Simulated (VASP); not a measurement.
A run of VASP 6.6.1 is set up as follows.

File INCAR:

```
  ALGO = Fast
  EDIFF = 1E-7
  ENCUT = 520
  ISIF = 2
  ISMEAR = 0
  LASPH = True
  LCHARG = True
  LELF = True
  LREAL = False
  LVHAR = True
  LWAVE = False
  NBANDS = 16
  NELM = 60
  PREC = Accurate
  SIGMA = 0.15
```

File KPOINTS:

```
k-points
0
Gamma
  16 16 12
```

POSCAR

```
Ir
1.0
    0.0000000000     -1.9054060557     -1.9054060557
    0.0000000000      1.9054060557     -1.9054060557
    3.8108121114      0.0000000000      0.0000000000
Ir
2
Direct
    0.5251914808      0.4748085192      0.4775375963
   -0.0251914808      0.0251914808      0.0224624037
```

Potentials or basis: VASP PAW LDA potentials, release 64 (Ir).

Launch:

```bash
$ cat potpaw_LDA.64/Ir/POTCAR > POTCAR
$ mpirun -np 1 vasp_std > vasp.out
```

Question: What does it give for the band gap on the k mesh?

Answer: Zero (bands 9 and 10 overlap by 2.71 eV).

Question: Predict the largest force.

Answer: 3.474 eV/Å.

Question: Estimate the pressure.

Answer: 13.2 GPa.

Stress tensor (GPa, compression positive):
```
17.28 12.32  0.00
12.32 15.67  0.00
 0.00  0.00  6.53
```

Caveat: the cell differs from its parent crystal (atoms displaced along several vibrational modes); the stress differs along the axes, from 7 to 17 GPa; spin-orbit coupling is left out, which moves the levels of the heavy elements; forces of over 1 eV/Å act on the atoms, so gaps and moduli don't describe the material at rest.

The LDA single point behind this (2 atoms in its input) needed 4 min (wall time) on one MPI rank of Intel Xeon Platinum 8488C (Sapphire Rapids). The host was shared with other jobs.
